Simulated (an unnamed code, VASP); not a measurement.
## One calculation of BeB3N3, two programs

INCAR

```
SYSTEM = BeB3N3
ALGO = Normal ; EDIFF = 1E-7
EDIFFG = -0.04 ; ENCUT = 600
GGA = PE ; IBRION = 2
ISIF = 3 ; ISMEAR = 0
LASPH = .TRUE. ; LCHARG = .FALSE.
LREAL = .FALSE. ; LWAVE = .FALSE.
NELM = 100 ; NSW = 90
PREC = Accurate ; SIGMA = 0.1
```

File KPOINTS:

```
k-points
0
G
  6 6 4
  0 0 0
```

Contents of POSCAR:

```
BeB3N3
1.0
    3.7635725800      0.0000000000      0.0000000000
   -1.8817862900      3.2593494600      0.0000000000
    0.0000000000      0.0000000000      4.3155117200
Be B N
1 3 3
Direct
    0.0000000000      0.0000000000      0.7902667300
    0.0000000000      0.0000000000      0.2020929800
    0.3333333300      0.6666666700      0.8110351800
    0.6666666700      0.3333333300      0.8110351800
    0.5000000000      0.0000000000      0.6064241300
    0.0000000000      0.5000000000      0.6064241300
    0.5000000000      0.5000000000      0.6064241300
```

Input for the unnamed code:

```yaml
crystal:
  lattice:
    - [3.76357258, 0.0, 0.0]
    - [-1.88178629, 3.25934946, 0.0]
    - [0.0, 0.0, 4.31551172]
  atoms:
    - { symbol: Be, position: [0.0, 0.0, 0.79026673] }
    - { symbol: B, position: [0.0, 0.0, 0.20209298] }
    - { symbol: B, position: [0.33333333, 0.66666667, 0.81103518] }
    - { symbol: B, position: [0.66666667, 0.33333333, 0.81103518] }
    - { symbol: "N", position: [0.5, 0.0, 0.60642413] }
    - { symbol: "N", position: [0.0, 0.5, 0.60642413] }
    - { symbol: "N", position: [0.5, 0.5, 0.60642413] }
basis:
  ecutwfc: 420
kpoints:
  mp_grid: { grid: [6, 6, 4] }
hamiltonian:
  xc: pbe
scf:
  occupations: { method: gaussian, width: 0.1 }
  lower_state_search: "off"
output:
  forces: true
  stress: true
  eigenvalues: true
relax:
  adjacent_minimum: "off"
  f_tol: 0.04
  max_steps: 70
  cell: { stress_tol: 0.4 }
```

Alike in both runs: task relaxation of cell and atoms; functional PBE; k mesh 6 × 6 × 4; occupations gaussian, width 0.1 eV; no spin polarisation.

|  | VASP | unnamed code |
| --- | --- | --- |
| version | VASP 6.6.1 | unnamed code |
| potentials or method | VASP PAW PBE potentials, release 64 (Be, B, N), cutoff 600 eV | scalar-relativistic, plane waves, PAW |
| valence electrons in the cell | 26 | 26 |

```csv
,VASP,unnamed code,unnamed code less VASP
"gap on the k mesh at the Fermi level, each at its own relaxed structure (eV)",none,none,-
relaxed volume (Å³/atom),10.82,10.96,+0.144
relaxed cell length with the largest relative difference (Å),4.844,4.868,+0.0246
```

A gap of «none» marks a metal or a gap that the smearing closes.

The k mesh is coarse, so the values compare programs but aren't converged. Noted on VASP's run: the volume moved by over 15 %.

Time and hardware:

- unnamed code: 29 s of wall time on 1 thread of an Intel Xeon 6975P-C (Granite Rapids), started by `dft run input.yaml --threads 1 --pin off --max-ram 2048MiB --backend cpu --events-out ev --progress --plain --runs-dir out`.

Each run was timed once on a host shared with other jobs, which can slow it. The unnamed code's time covers its whole relaxation, of 17 steps. The unnamed code was a development build.
